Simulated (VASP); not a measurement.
# CaS (Fm-3m) in VASP: electric field gradients with PBEsol

Aim: the electric field gradients of CaS with PBEsol.

Everything below comes from runs of VASP 6.6.1. Logs are shortened: lines on timing, memory, paths and dates and some standing lists are left out, and cuts for length are marked.

## (1) The cell of the first run

It takes space group Fm-3m (No. 225, cubic). The conventional cell has a = 5.686 Å, b = 5.686 Å, c = 5.686 Å, α = 90.00°, β = 90.00°, γ = 90.00°. Ca (site symmetry m-3m) has 6 S at 2.84 Å within 3.7 Å. Within 3.7 Å of S (site symmetry m-3m) lie 6 Ca at 2.84 Å.

## (2) Electric field gradients, PBEsol

File INCAR:

```
SYSTEM = CaS
  ALGO = Normal
  EDIFF = 1E-8
  ENCUT = 400
  GGA = PS
  GGA_COMPAT = .FALSE.
  ISIF = 2
  ISMEAR = -1
  LASPH = .TRUE.
  LCHARG = .FALSE.
  LEFG = .TRUE.
  LREAL = .FALSE.
  LWAVE = .FALSE.
  NBANDS = 15
  NELM = 120
  PREC = Accurate
  SIGMA = 0.03
```

File KPOINTS:

```
k-points
0
G
  7 7 7
  0 0 0
```

File POSCAR:

```
CaS
1.0
    0.0000000000      2.8430000000      2.8430000000
    2.8430000000      0.0000000000      2.8430000000
    2.8430000000      2.8430000000      0.0000000000
Ca S
1 1
Direct
    0.0000000000      0.0000000000      0.0000000000
    0.5000000000      0.5000000000      0.5000000000
```

Potentials or basis: VASP PAW PBE potentials, release 64 (Ca_sv, S).

Run with:

```
$ cat potpaw_PBE.64/Ca_sv/POTCAR potpaw_PBE.64/S/POTCAR > POTCAR
$ mpirun -np 1 vasp_std > vasp.out
```

OUTCAR:

```text
SYSTEM = CaS
   EDIFF = 1E-8
   ENCUT = 400
   GGA = PS
   ISIF = 2
   ISMEAR = -1
   LASPH = .TRUE.
   LREAL = .FALSE.
   NELM = 120
   PREC = Accurate

 ion  position               nearest neighbor table
   1  0.000  0.000  0.000-   2 2.84   2 2.84   2 2.84   2 2.84   2 2.84   2 2.84
   2  0.500  0.500  0.500-   1 2.84   1 2.84   1 2.84   1 2.84   1 2.84   1 2.84

  LATTYP: Found a face centered cubic cell.
 ALAT       =     5.6860000000

  Lattice vectors:

 A1 = (   0.0000000000,   2.8430000000,   2.8430000000)
 A2 = (   2.8430000000,   0.0000000000,   2.8430000000)
 A3 = (   2.8430000000,   2.8430000000,   0.0000000000)

Analysis of symmetry for initial positions (statically):
=====================================================================
 Subroutine PRICEL returns:
 Original cell was already a primitive cell.

 Routine SETGRP: Setting up the symmetry group for a
 face centered cubic supercell.

 Subroutine GETGRP returns: Found 48 space group operations
 (whereof 48 operations were pure point group operations)
 out of a pool of 48 trial point group operations.

The static configuration has the point symmetry O_h .

Analysis of symmetry for dynamics (positions and initial velocities):
=====================================================================
 Subroutine PRICEL returns:
 Original cell was already a primitive cell.

 Routine SETGRP: Setting up the symmetry group for a
 face centered cubic supercell.

 Subroutine GETGRP returns: Found 48 space group operations
 (whereof 48 operations were pure point group operations)
 out of a pool of 48 trial point group operations.

The dynamic configuration has the point symmetry O_h .

 Subroutine INISYM returns: Found 48 space group operations
 (whereof 48 operations are pure point group operations),
 and found     1 'primitive' translations

----------------------------------------------------------------------------------------

                                     Primitive cell

  volume of cell :      45.9579

  direct lattice vectors                    reciprocal lattice vectors
     0.000000000  2.843000000  2.843000000    -0.175870559  0.175870559  0.175870559
     2.843000000  0.000000000  2.843000000     0.175870559 -0.175870559  0.175870559
     2.843000000  2.843000000  0.000000000     0.175870559  0.175870559 -0.175870559

  length of vectors
     4.020609158  4.020609158  4.020609158     0.304616744  0.304616744  0.304616744

  position of ions in fractional coordinates (direct lattice)
     0.000000000  0.000000000  0.000000000
     0.500000000  0.500000000  0.500000000

  ion indices of the primitive-cell ions
   primitive index   ion index
                 1           1
                 2           2

----------------------------------------------------------------------------------------

 KPOINTS: k-points

Automatic generation of k-mesh.
 Grid dimensions read from file:
 generate k-points for:    7    7    7

 Generating k-lattice:

  Cartesian coordinates                     Fractional coordinates (reciprocal lattice)
    -0.025124366  0.025124366  0.025124366     0.142857143  0.000000000  0.000000000
     0.025124366 -0.025124366  0.025124366     0.000000000  0.142857143  0.000000000
     0.025124366  0.025124366 -0.025124366     0.000000000  0.000000000  0.142857143

  Length of vectors
     0.043516678  0.043516678  0.043516678

  Shift w.r.t. Gamma in fractional coordinates (k-lattice)
     0.000000000  0.000000000  0.000000000

 Subroutine IBZKPT returns following result:
 ===========================================

 Found     20 irreducible k-points:

 Following reciprocal coordinates:
            Coordinates               Weight
  0.000000  0.000000  0.000000      1.000000
  0.142857  0.000000  0.000000      8.000000
  0.285714  0.000000  0.000000      8.000000
  0.428571  0.000000  0.000000      8.000000
  0.142857  0.142857  0.000000      6.000000
  0.285714  0.142857  0.000000     24.000000
[... 12 lines left out ...]
 -0.428571  0.428571  0.142857     24.000000
 -0.285714  0.428571  0.142857     24.000000
   k-points           NKPTS =     20   k-points in BZ     NKDIM =     20   number of bands    NBANDS=     15
   number of dos      NEDOS =    301   number of ions     NIONS =      2
   total plane-waves  NPLWV =  21952
   dimension x,y,z NGX =    28 NGY =   28 NGZ =   28
   dimension x,y,z NGXF=    56 NGYF=   56 NGZF=   56
   ions per type =               1   1
   NGX,Y,Z   is equivalent  to a cutoff of  11.58, 11.58, 11.58 a.u.
   NGXF,Y,Z  is equivalent  to a cutoff of  23.16, 23.16, 23.16 a.u.
 SYSTEM =  CaS
   PREC   = accura    normal or accurate (medium, high low for compatibility)
   ISTART =      0    job   : 0-new  1-cont  2-samecut
   ICHARG =      2    charge: 1-file 2-atom 10-const
   ISPIN  =      1    spin polarized calculation?
   LNONCOLLINEAR =      F non collinear calculations
   LSORBIT =      F    spin-orbit coupling
   LASPH  =      T    aspherical Exc in radial PAW
   ENCUT  =  400.0 eV  29.40 Ry    5.42 a.u.   6.56  6.56  6.56*2*pi/ulx,y,z
   NELM   =    120;   NELMIN=  2; NELMDL= -5     # of ELM steps
   EDIFF  = 0.1E-07   stopping-criterion for ELM
   LREAL  =      F    real-space projection
   EDIFFG = 0.1E-06   stopping-criterion for IOM
   NSW    =      0    number of steps for IOM
   IBRION =     -1    ionic relax: 0-MD 1-quasi-New 2-CG
   NFREE  =      0    steps in history (QN), initial steepest desc. (CG)
   ISIF   =      2    stress and relaxation
   ISYM   =      2    0-nonsym 1-usesym 2-fastsym
   POTIM  = 0.5000    time-step for ionic-motion
   TEBEG  =    0.0;   TEEND  =   0.0 temperature during run
   PSTRESS=    0.0 pullay stress
   NELECT =      16.0000    total number of electrons
   NUPDOWN=      -1.0000    fix difference up-down
   EMIN   =  10.00;   EMAX   =-10.00  energy-range for DOS
   EFERMI =   0.00;   METHOD = LEGACY
   ISMEAR =    -1;   SIGMA  =   0.03  broadening in eV -4-tet -1-fermi 0-gaus
   EFERMI_NEDOS =   21; number of points for ismear=-14 and -15
   IALGO  =     38    algorithm
   IMIX   =      4    mixing-type and parameters
     AMIX     =   0.40;   BMIX     =  1.00
     AMIX_MAG =   1.60;   BMIX_MAG =  1.00
  volume/ion in A,a.u.               =      22.98       155.07
  Fermi-wavevector in a.u.,A,eV,Ry     =   1.151670  2.176340 18.045996  1.326343
  Thomas-Fermi vector in A             =   2.288326
   LORBIT       =      0    0 simple, 1 ext, 2 COOP (PROOUT), +10 PAW based schemes
   GGA     = PS    functional components
   LHFCALC =     F    Hartree Fock is set to
   AEXX    =    0.0000 exact exchange contribution
   IVDW    =     0    specifies the selected vdW correction
   LEPSILON=     F    determine dielectric tensor
   LRPA    =     F    only Hartree local field effects (RPA)
 non-spin polarized calculation
  energy-cutoff  :      400.00
  volume of cell :       45.96
 maximum number of plane-waves:       869
 NGX is ok and might be reduce to    28

 number of electron      16.0000000 magnetization

 Free energy of the ion-electron system (eV)
  ---------------------------------------------------
  ext. energy  EPLUGINS =         0.00000000
  ---------------------------------------------------
  free energy    TOTEN  =       -10.91038943 eV

  energy without entropy =      -10.91038943  energy(sigma->0) =      -10.91038943

 E-fermi :   3.2887     XC(G=0):  -9.5263

 val. band max:        2.6832350278   @ k =   0.0000   0.0000   0.0000
 cond. band min:       4.9728084385   @ k =   0.4286   0.4286   0.0000
 fundamental gap:      2.2895734107
 Fermi energy:         3.2886611511

 k-point     1 :       0.0000    0.0000    0.0000
  band No.  band energies     occupation
      1     -36.2961      2.00000
      2     -17.3580      2.00000
      3     -17.3580      2.00000
      4     -17.3580      2.00000
      5      -8.6629      2.00000
      6       2.6832      2.00000
      7       2.6832      2.00000
      8       2.6832      2.00000
      9       6.6803      0.00000
     10       6.7689      0.00000
     11       6.7689      0.00000
     12       6.7689      0.00000
     13       7.4015      0.00000
     14       7.4015      0.00000
[... 329 lines left out ...]
      2     -17.4554      2.00000
      3     -17.4543      2.00000
      4     -17.4055      2.00000
      5      -7.8935      2.00000
      6       0.6720      2.00000
      7       0.7531      2.00000
      8       1.3651      2.00000
      9       7.0037      0.00000
     10       7.9799      0.00000
     11       8.8308      0.00000
     12       9.2027      0.00000
     13       9.3875      0.00000
     14      11.3736      0.00000
     15      12.5757      0.00000

------------------------ aborting loop because EDIFF is reached ----------------------------------------

  FORCE on cell =-STRESS in cart. coord.  units (eV):
  Direction    XX          YY          ZZ          XY          YZ          ZX
  --------------------------------------------------------------------------------------
  -------------------------------------------------------------------------------------
  Total       -0.4117296     -0.4117296     -0.4117296      0.0000000      0.0000000      0.0000000
  in kB      -14.3536415    -14.3536415    -14.3536415      0.0000000      0.0000000      0.0000000
  external PRESSURE =     -14.3536415 kB  Pullay stress =       0.0000000 kB

 VOLUME and BASIS-vectors are now :
 -----------------------------------------------------------------------------
  energy-cutoff  :      400.00
  volume of cell :       45.96
      direct lattice vectors                 reciprocal lattice vectors
     0.000000000  2.843000000  2.843000000    -0.175870559  0.175870559  0.175870559
     2.843000000  0.000000000  2.843000000     0.175870559 -0.175870559  0.175870559
     2.843000000  2.843000000  0.000000000     0.175870559  0.175870559 -0.175870559

 POSITION                                       TOTAL-FORCE (eV/Angst)
 -----------------------------------------------------------------------------------
      0.00000      0.00000      0.00000         0.000000      0.000000      0.000000
      2.84300      2.84300      2.84300        -0.000000     -0.000000     -0.000000
 -----------------------------------------------------------------------------------
    total drift:                                0.000000      0.000000      0.000000

  FREE ENERGIE OF THE ION-ELECTRON SYSTEM (eV)
  ---------------------------------------------------
  free  energy   TOTEN  =       -10.9103894290 eV

  energy  without entropy=      -10.9103894290  energy(sigma->0) =      -10.91038943

 Electric field gradients (V/A^2)
---------------------------------------------------------------------
 ion       V_xx      V_yy      V_zz      V_xy      V_xz      V_yz
---------------------------------------------------------------------
   1      -0.000     0.000     0.000    -0.001    -0.001    -0.001
   2       0.000    -0.000    -0.000     0.001     0.001     0.001
---------------------------------------------------------------------

 Electric field gradients after diagonalization (V/A^2)
 (convention: |V_zz| > |V_xx| > |V_yy|)
----------------------------------------------------------------------
 ion       V_xx      V_yy      V_zz     asymmetry (V_yy - V_xx)/ V_zz
----------------------------------------------------------------------
   1       0.001     0.001    -0.002       0.000
   2      -0.001    -0.001     0.001       0.000
----------------------------------------------------------------------

           NMR quadrupolar parameters

 Cq : quadrupolar parameter    Cq=e*Q*V_zz/h
 eta: asymmetry parameters     (V_yy - V_xx)/ V_zz
 Q  : nuclear electric quadrupole moment in mb (millibarn)
----------------------------------------------------------------------
 ion       Cq(MHz)       eta       Q (mb)
----------------------------------------------------------------------
   1      -0.000       0.000       1.000
   2       0.000       0.000       1.000
----------------------------------------------------------------------
```

It took 11 s on 1 thread of AMD EPYC 7R13 (Zen 3), shared host; peak memory 0.12 GiB.

Results:

- Free energy: -10.9104 eV
- Pressure: -1.4 GPa
- Band gap on the k mesh: 2.29 eV (least direct gap 3.09 eV)
- Largest electric field gradient by atom: under 0.05 V/Å² on every atom

Levels at points of the mesh, in eV from the valence-band top:
| k point | band 4 | band 5 | band 6 | band 7 | band 8 | band 9 | band 10 | band 11 | band 12 | band 13 |
| --- | --- | --- | --- | --- | --- | --- | --- | --- | --- | --- |
| (0.00, 0.00, 0.00) | -20.04 | -11.35 | 0.00 | 0.00 | 0.00 | 4.00 | 4.09 | 4.09 | 4.09 | 4.72 |

Caveat: the PAW data sets were made with another functional, which shifts forces and pressure a little; an odd mesh through Γ misses points on the zone boundary, where band edges can lie.
